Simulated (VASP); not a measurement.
# Si2W (I4/mmm) in VASP: further runs

Si2W is run at these levels: LDA, PBEsol, PBEsol+U; tasks: vibrations by perturbation theory, single point.

Program: VASP 6.6.1. These are calculated values, not measurements. Logs are shortened: lines on timing, memory, paths and dates and some standing lists are left out, and cuts for length are marked.

## 1. The cell of the first run

It takes space group I4/mmm (No. 139, tetragonal). Conventional cell: a = 3.214 Å, b = 3.214 Å, c = 7.830 Å, α = 90.00°, β = 90.00°, γ = 90.00°. Within 3.4 Å of W (site symmetry 4/mmm) lie 10 Si at 2.62 Å and 4 W at 3.21 Å. Within 3.4 Å of Si (site symmetry 4mm) lie 9 Si at 2.59 to 3.21 Å and 5 W at 2.62 Å.

## 2. Vibrations by perturbation theory, LDA

Input file INCAR:

```
SYSTEM = Si2W
  PREC = Accurate
  ENCUT = 520
  EDIFF = 1E-8
  ISMEAR = -1
  SIGMA = 0.05
  LREAL = .False.
  LASPH = .True.
  NELM = 80
  ALGO = Normal
  ISIF = 2
  LWAVE = .False.
  LCHARG = .False.
  GGA = CA
  IBRION = 8
  NSW = 1
```

Input file KPOINTS:

```
regular mesh
0
Gamma
  10 10 10
  0 0 0
```

Input file POSCAR:

```
Si2W
1.0
   -1.6069000000      1.6069000000      3.9149500000
    1.6069000000     -1.6069000000      3.9149500000
    1.6069000000      1.6069000000     -3.9149500000
W Si
1 2
Direct
    0.0000000000      0.0000000000      0.0000000000
    0.6653000000      0.6653000000      0.0000000000
    0.3347000000      0.3347000000      0.0000000000
```

Potentials or basis: VASP PAW LDA potentials, release 64 (W_sv, Si).

Run with:

```sh
> cat potpaw_LDA.64/W_sv/POTCAR potpaw_LDA.64/Si/POTCAR > POTCAR
> mpirun -np 1 vasp_std > vasp.out
```

OUTCAR:

```text
SYSTEM = Si2W
   PREC = Accurate
   ENCUT = 520
   EDIFF = 1E-8
   ISMEAR = -1
   LREAL = .False.
   LASPH = .True.
   NELM = 80
   ISIF = 2
   GGA = CA
   IBRION = 8
   NSW = 1

 ion  position               nearest neighbor table
   1  0.000  0.000  0.000-   2 2.62   2 2.62   2 2.62   3 2.62   2 2.62   3 2.62   3 2.62   3 2.62
                             2 2.62   3 2.62
   2  0.665  0.665  0.000-   3 2.59   1 2.62   1 2.62   1 2.62   1 2.62   1 2.62   3 2.63   3 2.63
                             3 2.63   3 2.63
   3  0.335  0.335  0.000-   2 2.59   1 2.62   1 2.62   1 2.62   1 2.62   1 2.62   2 2.63   2 2.63
                             2 2.63   2 2.63

  LATTYP: Found a body centered tetragonal cell.
 ALAT       =     3.2138000000
 C/A-ratio  =     2.4363370465

  Lattice vectors:

 A1 = (  -1.6069000000,   1.6069000000,   3.9149500000)
 A2 = (   1.6069000000,  -1.6069000000,   3.9149500000)
 A3 = (   1.6069000000,   1.6069000000,  -3.9149500000)

Analysis of symmetry for initial positions (statically):
=====================================================================
 Subroutine PRICEL returns:
 Original cell was already a primitive cell.

 Routine SETGRP: Setting up the symmetry group for a
 body centered tetragonal supercell.

 Subroutine GETGRP returns: Found 16 space group operations
 (whereof 16 operations were pure point group operations)
 out of a pool of 16 trial point group operations.

The static configuration has the point symmetry D_4h.

Analysis of symmetry for dynamics (positions and initial velocities):
=====================================================================
 Subroutine PRICEL returns:
 Original cell was already a primitive cell.

 Routine SETGRP: Setting up the symmetry group for a
 body centered tetragonal supercell.

 Subroutine GETGRP returns: Found 16 space group operations
 (whereof 16 operations were pure point group operations)
 out of a pool of 16 trial point group operations.

The dynamic configuration has the point symmetry D_4h.

 Subroutine INISYM returns: Found 16 space group operations
 (whereof 16 operations are pure point group operations),
 and found     1 'primitive' translations

----------------------------------------------------------------------------------------

                                     Primitive cell

  volume of cell :      40.4356

  direct lattice vectors                    reciprocal lattice vectors
    -1.606900000  1.606900000  3.914950000     0.000000000  0.311158131  0.127715552
     1.606900000 -1.606900000  3.914950000     0.311158131  0.000000000  0.127715552
     1.606900000  1.606900000 -3.914950000     0.311158131  0.311158131  0.000000000

  length of vectors
     4.526708376  4.526708376  4.526708376     0.336348992  0.336348992  0.440044048

  position of ions in fractional coordinates (direct lattice)
     0.000000000  0.000000000  0.000000000
     0.665300000  0.665300000  0.000000000
     0.334700000  0.334700000  0.000000000

  ion indices of the primitive-cell ions
   primitive index   ion index
                 1           1
                 2           2
                 3           3

----------------------------------------------------------------------------------------
[... 115 lines left out ...]
  ---------------------------------------------------
  free energy    TOTEN  =       -27.34123857 eV

  energy without entropy =      -27.33782472  energy(sigma->0) =      -27.33953164

 E-fermi :  11.8722     XC(G=0): -12.6463

 val. band max:       11.8679082828   @ k =   0.5000   0.5000   0.3000
 cond. band min:      11.8939917794   @ k =  -0.4000   0.4000   0.4000
 fundamental gap:      0.0260834965
 Fermi energy:        11.8722241570

 k-point     1 :       0.0000    0.0000    0.0000
  band No.  band energies     occupation
      1     -61.5168      2.00000
      2     -26.0430      2.00000
      3     -26.0130      2.00000
      4     -26.0130      2.00000
      5      -2.1088      2.00000
      6       5.0723      2.00000
      7       8.1859      2.00000
      8       8.5427      2.00000
      9       9.0533      2.00000
     10       9.0533      2.00000
     11      12.4821      0.00001
     12      14.6209      0.00000
     13      14.9027      0.00000
     14      14.9899      0.00000
[... 401 lines left out ...]
      2     -26.1938      2.00000
      3     -26.1338      2.00000
      4     -26.0143      2.00000
      5       2.1872      2.00000
      6       3.2508      2.00000
      7       5.7830      2.00000
      8       7.4188      2.00000
      9       8.5360      2.00000
     10       9.3825      2.00000
     11       9.7875      2.00000
     12      12.3528      0.00013
     13      13.6439      0.00000
     14      15.5734      0.00000
     15      16.6888      0.00000

 [... further k-points ...]

------------------------ aborting loop because EDIFF is reached ----------------------------------------

  FORCE on cell =-STRESS in cart. coord.  units (eV):
  Direction    XX          YY          ZZ          XY          YZ          ZX
  --------------------------------------------------------------------------------------
  -------------------------------------------------------------------------------------
  Total       -1.2422966     -1.2422966     -1.3040331      0.0000000     -0.0000000      0.0000000
  in kB      -49.2234390    -49.2234390    -51.6696213      0.0000000     -0.0000000      0.0000000
  external PRESSURE =     -50.0388331 kB  Pullay stress =       0.0000000 kB

 VOLUME and BASIS-vectors are now :
 -----------------------------------------------------------------------------
  energy-cutoff  :      520.00
  volume of cell :       40.44
      direct lattice vectors                 reciprocal lattice vectors
    -1.606900000  1.606900000  3.914950000     0.000000000  0.311158131  0.127715552
     1.606900000 -1.606900000  3.914950000     0.311158131  0.000000000  0.127715552
     1.606900000  1.606900000 -3.914950000     0.311158131  0.311158131  0.000000000

 POSITION                                       TOTAL-FORCE (eV/Angst)
 -----------------------------------------------------------------------------------
      0.00000      0.00000      0.00000         0.000000      0.000000     -0.000000
      0.00000      0.00000      5.20923         0.000000      0.000000     -0.067447
      0.00000      0.00000      2.62067        -0.000000     -0.000000      0.067447
 -----------------------------------------------------------------------------------
    total drift:                               -0.000000     -0.000000      0.000000

  FREE ENERGIE OF THE ION-ELECTRON SYSTEM (eV)
  ---------------------------------------------------
  free  energy   TOTEN  =       -27.3412385696 eV

  energy  without entropy=      -27.3378247169  energy(sigma->0) =      -27.33953164

[... ionic steps 2 to 3 ...]

--------------------------------------- Ionic step        4  -------------------------------------------

------------------------ aborting loop because EDIFF is reached ----------------------------------------
[... 11 lines left out ...]
[... ionic steps 8 to 8 ...]

--------------------------------------- Ionic step        9  -------------------------------------------

 Free energy of the ion-electron system (eV)
  ---------------------------------------------------
  ---------------------------------------------------
  free energy    TOTEN  =        -0.02311832 eV

  energy without entropy =       -0.02310924

------------------------ aborting loop because EDIFF is reached ----------------------------------------

 INTERNAL STRAIN TENSOR  FOR ION    2  DIRECTION 3   (eV/Angst):
 -----------------------------------------------------------------------------
    -2.64691  0.00000  0.00000
     0.00000 -2.64691  0.00000
     0.00000 -0.00000 -2.77581

 INTERNAL STRAIN TENSOR FOR ION    3 for displacements in x,y,z  (eV/Angst):
          X           Y           Z          XY          YZ          ZX
  --------------------------------------------------------------------------------
  x     0.00000     0.00000     0.00000     0.00000     0.00000     0.83279
  y     0.00000     0.00000     0.00000     0.00000     1.65495     0.00000
  z     2.64691     2.64691     2.77581     0.00000     0.00000     0.00000

 SECOND DERIVATIVES (NOT SYMMETRIZED)
 ------------------------------------
               1X          1Y          1Z          2X          2Y          2Z          3X          3Y          3Z
  1X    -9.915284    0.000000    0.000000    4.957642    0.000000    0.000000    4.957642    0.000000    0.000000
  1Y     0.000000   -9.915284    0.000000    0.000000    4.957642    0.000000    0.000000    4.957642    0.000000
  1Z     0.000000    0.000000  -13.546866    0.000000   -0.000000    6.773433    0.000000   -0.000000    6.773433
  2X     4.957222    0.000000    0.000000   -7.944192    0.000000    0.000000    2.986970    0.000000    0.000000
  2Y     0.000000    4.957222    0.000000    0.000000   -7.944192    0.000000    0.000000    2.986970    0.000000
  2Z     0.000000    0.000000    6.775367    0.000000    0.000000  -12.704690    0.000000    0.000000    5.929323
  3X     4.957222    0.000000    0.000000    2.986970    0.000000    0.000000   -7.944192    0.000000    0.000000
  3Y     0.000000    4.957222    0.000000    0.000000    2.986970    0.000000    0.000000   -7.944192    0.000000
  3Z     0.000000    0.000000    6.775367    0.000000    0.000000    5.929323    0.000000    0.000000  -12.704690

 Eigenvectors and eigenvalues of the dynamical matrix
 ----------------------------------------------------

   1 f  =   12.734054 THz    80.010424 2PiTHz  424.762337 cm-1    52.663794 meV
             X         Y         Z           dx          dy          dz
      0.000000  0.000000  0.000000     0.000000   -0.000000    0.000000
      0.000000  0.000000  5.209232     0.000000   -0.000000   -0.707107
      0.000000  0.000000  2.620668    -0.000000    0.000000    0.707107
[... 43 lines left out ...]
   9 f/i=    0.000530 THz     0.003332 2PiTHz    0.017687 cm-1     0.002193 meV
             X         Y         Z           dx          dy          dz
      0.000000  0.000000  0.000000     0.000000    0.000000    0.875231
      0.000000  0.000000  5.209232     0.000000    0.000000    0.342031
      0.000000  0.000000  2.620668     0.000000    0.000000    0.342031

--------------------------------------------------------------------------------------------------------

 ELASTIC MODULI CONTR FROM IONIC RELAXATION (kBar)
 Direction    XX          YY          ZZ          XY          YZ          ZX
 --------------------------------------------------------------------------------
 XX         -29.7953    -29.7953    -31.2463      0.0000     -0.0000      0.0000
 YY         -29.7953    -29.7953    -31.2463      0.0000     -0.0000      0.0000
 ZZ         -31.2463    -31.2463    -32.7680      0.0000     -0.0000      0.0000
 XY           0.0000      0.0000      0.0000      0.0000      0.0000      0.0000
 YZ          -0.0000     -0.0000     -0.0000      0.0000    -19.8556      0.0000
 ZX           0.0000      0.0000      0.0000      0.0000      0.0000     -5.0279
 --------------------------------------------------------------------------------
```

Run time: 12 min. Hardware: 1 thread of AMD EPYC 9R14 (Zen 4), shared host; peak memory 0.57 GiB.

Results:

* Highest phonon frequency at Γ: 425 cm⁻¹

Phonon frequencies in cm⁻¹ (negative: imaginary):
| q point | frequencies |
| --- | --- |
| (0.000, 0.000, 0.000) | 0 0 0 250 250 293 325 325 425 |

Caveat: the cell stands under pressure or tension, which shifts response properties; spin-orbit coupling is left out, which moves the levels of the heavy elements.

## 3. Single point, PBEsol

POSCAR is that of step 2.

Input file INCAR.step1:

```
  ALGO = Normal
  EDIFF = 1E-6
  ENCUT = 520
  GGA = PS
  ISIF = 2
  ISMEAR = -1
  LASPH = T
  LCHARG = T
  LMAXMIX = 4
  LREAL = F
  LWAVE = F
  NBANDS = 18
  NELM = 100
  PREC = Accurate
  SIGMA = 0.05
```

Input file KPOINTS.step1:

```
k-points
0
Gamma
  12 12 12
```

Input file INCAR.step2:

```
  ALGO = Normal
  EDIFF = 1E-6
  ENCUT = 520
  GGA = PS
  ICHARG = 11
  ISIF = 2
  ISMEAR = -5
  LASPH = T
  LCHARG = F
  LMAXMIX = 4
  LORBIT = 11
  LREAL = F
  LWAVE = F
  NBANDS = 18
  NEDOS = 2001
  NELM = 100
  PREC = Accurate
  SIGMA = 0.05
```

Input file KPOINTS.step2:

```
k-points
0
Gamma
  18 18 18
```

Potentials or basis: VASP PAW PBE potentials, release 64 (W_sv, Si).

Run with:

```sh
> cat potpaw_PBE.64/W_sv/POTCAR potpaw_PBE.64/Si/POTCAR > POTCAR
> cp INCAR.step1 INCAR
> cp KPOINTS.step1 KPOINTS
> mpirun -np 1 vasp_std > vasp.out
> cp INCAR.step2 INCAR
> cp KPOINTS.step2 KPOINTS
> mpirun -np 1 vasp_std > vasp.out
```

OUTCAR:

```text
EDIFF = 1E-6
   ENCUT = 520
   GGA = PS
   ICHARG = 11
   ISIF = 2
   ISMEAR = -5
   LASPH = T
   LORBIT = 11
   LREAL = F
   NELM = 100
   PREC = Accurate

 ion  position               nearest neighbor table
   1  0.000  0.000  0.000-   2 2.62   2 2.62   2 2.62   3 2.62   2 2.62   3 2.62   3 2.62   3 2.62
                             2 2.62   3 2.62
   2  0.665  0.665  0.000-   3 2.59   1 2.62   1 2.62   1 2.62   1 2.62   1 2.62   3 2.63   3 2.63
                             3 2.63   3 2.63
   3  0.335  0.335  0.000-   2 2.59   1 2.62   1 2.62   1 2.62   1 2.62   1 2.62   2 2.63   2 2.63
                             2 2.63   2 2.63

  LATTYP: Found a body centered tetragonal cell.
 ALAT       =     3.2138000000
[... 706 lines left out ...]
  in kB      -17.1455858    -17.1455858    -10.5289127      0.0000000      0.0000000      0.0000000
  external PRESSURE =     -14.9400281 kB  Pullay stress =       0.0000000 kB

 VOLUME and BASIS-vectors are now :
 -----------------------------------------------------------------------------
  energy-cutoff  :      520.00
  volume of cell :       40.44
      direct lattice vectors                 reciprocal lattice vectors
    -1.606900000  1.606900000  3.914950000     0.000000000  0.311158131  0.127715552
     1.606900000 -1.606900000  3.914950000     0.311158131  0.000000000  0.127715552
     1.606900000  1.606900000 -3.914950000     0.311158131  0.311158131  0.000000000

 POSITION                                       TOTAL-FORCE (eV/Angst)
 -----------------------------------------------------------------------------------
      0.00000      0.00000      0.00000        -0.000000     -0.000000      0.000000
      0.00000      0.00000      5.20923         0.000000      0.000000     -0.000756
      0.00000      0.00000      2.62067        -0.000000     -0.000000      0.000756
 -----------------------------------------------------------------------------------
    total drift:                               -0.000000     -0.000000      0.000000

  FREE ENERGIE OF THE ION-ELECTRON SYSTEM (eV)
  ---------------------------------------------------
  free  energy   TOTEN  =       -26.6385111096 eV

  energy  without entropy=      -26.6385111096  energy(sigma->0) =      -26.63851111

 total charge

# of ion       s       p       d       tot
------------------------------------------
    1        2.317   6.308   3.614  12.239
    2        0.736   0.890   0.000   1.626
    3        0.736   0.890   0.000   1.626
--------------------------------------------------
tot          3.789   8.087   3.614  15.491
```

OUTCAR.step1:

```text
EDIFF = 1E-6
   ENCUT = 520
   GGA = PS
   ISIF = 2
[... 734 lines left out ...]
      0.00000      0.00000      0.00000         0.000000      0.000000      0.000000
      0.00000      0.00000      5.20923        -0.000000     -0.000000      0.026903
      0.00000      0.00000      2.62067         0.000000      0.000000     -0.026903
 -----------------------------------------------------------------------------------
    total drift:                               -0.000000     -0.000000      0.000000

  FREE ENERGIE OF THE ION-ELECTRON SYSTEM (eV)
  ---------------------------------------------------
  free  energy   TOTEN  =       -26.6392279297 eV

  energy  without entropy=      -26.6372877707  energy(sigma->0) =      -26.63825785
```

OSZICAR.step1:

```text
N       E                     dE             d eps       ncg     rms          rms(c)
DAV:   1     0.129684933704E+03    0.12968E+03   -0.10936E+04  5868   0.124E+03
DAV:   2    -0.228713726495E+02   -0.15256E+03   -0.14884E+03  6750   0.321E+02
DAV:   3    -0.274832672026E+02   -0.46119E+01   -0.45529E+01  7292   0.500E+01
DAV:   4    -0.275247800512E+02   -0.41513E-01   -0.41450E-01  7016   0.494E+00
DAV:   5    -0.275251993979E+02   -0.41935E-03   -0.41933E-03  6946   0.540E-01    0.260E+01
DAV:   6    -0.267617471019E+02    0.76345E+00   -0.32780E+00  6292   0.129E+01    0.911E+00
DAV:   7    -0.266653993152E+02    0.96348E-01   -0.22429E-01  6250   0.266E+00    0.457E+00
DAV:   8    -0.266399296997E+02    0.25470E-01   -0.46289E-02  6610   0.163E+00    0.323E-01
DAV:   9    -0.266393831460E+02    0.54655E-03   -0.10063E-03  6696   0.261E-01    0.191E-01
DAV:  10    -0.266392334231E+02    0.14972E-03   -0.26457E-04  7042   0.141E-01    0.419E-02
DAV:  11    -0.266392277578E+02    0.56653E-05   -0.33257E-05  6736   0.419E-02    0.184E-02
DAV:  12    -0.266392279297E+02   -0.17185E-06   -0.14831E-06  4570   0.797E-03
   1 F= -.26639228E+02 E0= -.26638258E+02  d E =-.194016E-02
```

It took 2.2 min on 1 thread of Intel Xeon 6975P-C (Granite Rapids), shared host; peak memory 0.45 GiB.

What came out:

```yaml
Valence_electrons_inside_the_program's_atomic_spheres: W 12.24; Si 1.63
```

Levels at points of the mesh, in eV from the Fermi level:
```
           k point  band 8  band 9  band 10  band 11  band 12  band 13  band 14  band 15
(0.00, 0.00, 0.00)   -3.35   -2.83    -2.83     0.62     2.78     2.92     3.10     3.10
(0.50, 0.00, 0.00)   -4.83   -2.79    -2.76    -0.43     2.69     2.82     3.96     4.43
(0.50, 0.50, 0.00)   -5.45   -5.00    -3.25    -1.74     2.83     2.96     3.12     3.92
(0.50, 0.50, 0.50)   -2.58   -0.81    -0.81    -0.49    -0.49     0.79     4.54     4.90
```

Caveat: the PAW data sets were made with another functional, which shifts forces and pressure a little; spin-orbit coupling is left out, which moves the levels of the heavy elements.

## 4. Single point, PBEsol+U

POSCAR is that of step 3.

Input file INCAR.step1:

```
PREC = Accurate
ENCUT = 520
EDIFF = 1E-6
ISMEAR = -1
SIGMA = 0.05
LREAL = F
LASPH = T
NELM = 150
ALGO = Normal
ISIF = 2
LWAVE = F
LCHARG = T
LMAXMIX = 4
LDAU = T
LDAUTYPE = 2
LDAUL = 2 -1
LDAUU = 4 0
LDAUJ = 0 0
LDAUPRINT = 1
GGA = PS
NBANDS = 18
```

Input file KPOINTS.step1:

```
Automatic mesh
0
Gamma
  12 12 12
```

Input file INCAR.step2:

```
PREC = Accurate
ENCUT = 520
EDIFF = 1E-6
ISMEAR = -5
SIGMA = 0.05
LREAL = F
LASPH = T
NELM = 150
ALGO = Normal
ISIF = 2
LWAVE = F
LCHARG = F
LMAXMIX = 4
LDAU = T
LDAUTYPE = 2
LDAUL = 2 -1
LDAUU = 4 0
LDAUJ = 0 0
LDAUPRINT = 1
GGA = PS
LORBIT = 11
NEDOS = 2001
ICHARG = 11
```

Input file KPOINTS.step2:

```
Automatic mesh
0
Gamma
  18 18 18
```

Run with:

```sh
> cat potpaw_PBE.64/W_sv/POTCAR potpaw_PBE.64/Si/POTCAR > POTCAR
> cp INCAR.step1 INCAR
> cp KPOINTS.step1 KPOINTS
> mpirun -np 1 vasp_std > vasp.out
> cp INCAR.step2 INCAR
> cp KPOINTS.step2 KPOINTS
> mpirun -np 1 vasp_std > vasp.out
```

Wall time 2.1 min (1 thread of Intel Xeon 6975P-C (Granite Rapids), shared host); peak memory 0.42 GiB.

Results (log left out):

| Item | Value |
| --- | --- |
| Valence electrons inside the program's atomic spheres | W 12.17; Si 1.63 |

Levels at points of the mesh, in eV from the Fermi level:
| k point | band 8 | band 9 | band 10 | band 11 | band 12 | band 13 | band 14 | band 15 |
| --- | --- | --- | --- | --- | --- | --- | --- | --- |
| (0.00, 0.00, 0.00) | -3.03 | -2.90 | -2.90 | 0.55 | 2.65 | 2.81 | 2.94 | 2.94 |
| (0.50, 0.00, 0.00) | -4.97 | -2.86 | -2.65 | -0.49 | 2.72 | 3.10 | 3.83 | 4.43 |
| (0.50, 0.50, 0.00) | -5.55 | -5.05 | -3.32 | -1.93 | 2.70 | 3.31 | 3.50 | 3.85 |
| (0.50, 0.50, 0.50) | -2.47 | -0.93 | -0.93 | -0.55 | -0.55 | 0.73 | 4.42 | 4.87 |

Eigenvalues of the final occupation matrices:
```
    site  spin  trace               eigenvalues
site 1 d     1   1.79  0.25 0.31 0.41 0.41 0.41
site 1 d     2   1.79  0.25 0.31 0.41 0.41 0.41
```

Caveat: the PAW data sets were made with another functional, which shifts forces and pressure a little; spin-orbit coupling is left out, which moves the levels of the heavy elements; U without spin polarisation on a metal has little footing; the U is typed as a test and isn't derived for this compound.
